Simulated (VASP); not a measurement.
HgTe, 2 atoms in the cell. It takes space group F-43m (No. 216, cubic). Conventional cell: a = 6.651 Å, b = 6.651 Å, c = 6.651 Å, α = 90.00°, β = 90.00°, γ = 90.00°. Hg (site symmetry -43m) has 4 Te at 2.88 Å within 3.8 Å. Te (site symmetry -43m) has 4 Hg at 2.88 Å within 3.8 Å. 

```yaml
Program: VASP 6.6.1
Task: single point
Functional: PBE
Potentials_or_basis: VASP PAW PBE potentials, release 64 (Hg, Te)
Cutoff: 500 eV
k_mesh: 12 × 12 × 12
Occupations: gaussian, width 0.1 eV
Spin: no spin polarisation
Dipole_correction: no
Further_INCAR_settings: ALGO = Normal; EDIFF = 1e-06; NBANDS = 16
```

Potentials or basis: VASP PAW PBE potentials, release 64 (Hg, Te).

Command:

```sh
$ cat potpaw_PBE.64/Hg/POTCAR potpaw_PBE.64/Te/POTCAR > POTCAR
$ mpirun -np 1 vasp_std > vasp.out
```

Hardware: 1 thread of Intel Xeon 8481C, with other jobs on the host.

Q: How long does it take, and how much memory?

A: Run time: 90 s on 1 thread of Intel Xeon 8481C (shared host), peak memory 0.26 GiB. Counts: scf iterations 12, k points 72.
